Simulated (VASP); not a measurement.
Set up this calculation in VASP 6.6.1, as the native input.

| Item | Value |
| --- | --- |
| Task | single point |
| Functional | PBE |
| Dispersion | D3(BJ) |
| Potentials or basis | VASP PAW PBE potentials, release 64 (In_d, Sb) |
| Cutoff | 520 eV |
| k mesh | 10 × 8 × 8 |
| Occupations | gaussian, width 0.15 eV |
| Spin | no spin polarisation |
| Dipole correction | no |
| Further INCAR settings | ALGO = Normal; EDIFF = 1e-07; NBANDS = 38 |

The structure of InSb3 lies in POSCAR:

```
InSb3
1.0
   -4.7333130259      0.0000000000      0.0000000000
    0.0000000000      4.7333130259      4.7333130259
    0.0000000000      4.7333130259     -4.7333130259
In Sb
2 6
Direct
    1.0000000000      0.0000000000      0.0000000000
    1.0000000000      0.5000000000      0.5000000000
    0.5000000000      0.2500000000      0.7500000000
    0.5000000000      0.7500000000      0.2500000000
    0.0000000000      0.5000000000      0.0000000000
    0.0000000000      0.0000000000      0.5000000000
    0.5000000000      0.7500000000      0.7500000000
    0.5000000000      0.2500000000      0.2500000000
```

One way to write it, as run:

INCAR

```
PREC = Accurate
ENCUT = 520
EDIFF = 1E-7
ISMEAR = 0
SIGMA = 0.15
LREAL = False
LASPH = True
NELM = 60
ALGO = Normal
ISIF = 2
LWAVE = False
LCHARG = False
GGA = PE
IVDW = 12
NBANDS = 38
```

KPOINTS

```
Automatic mesh
0
Gamma
  10 8 8
```

Potentials or basis: VASP PAW PBE potentials, release 64 (In_d, Sb).

Run with:

```console
$ cat potpaw_PBE.64/In_d/POTCAR potpaw_PBE.64/Sb/POTCAR > POTCAR
$ mpirun -np 1 vasp_std > vasp.out
```

Results of the run:

```
Pressure                   : -0.1 GPa
Band gap on the k mesh     : zero (bands 28 and 29 overlap by 1.86 eV)
Dispersion energy per atom : -0.478 eV
```

Caveat: spin-orbit coupling is left out, which moves the levels of the heavy elements.

Run time: 10 min on 1 thread of Intel Xeon 8481C, with other jobs on the host, peak memory 0.69 GiB.
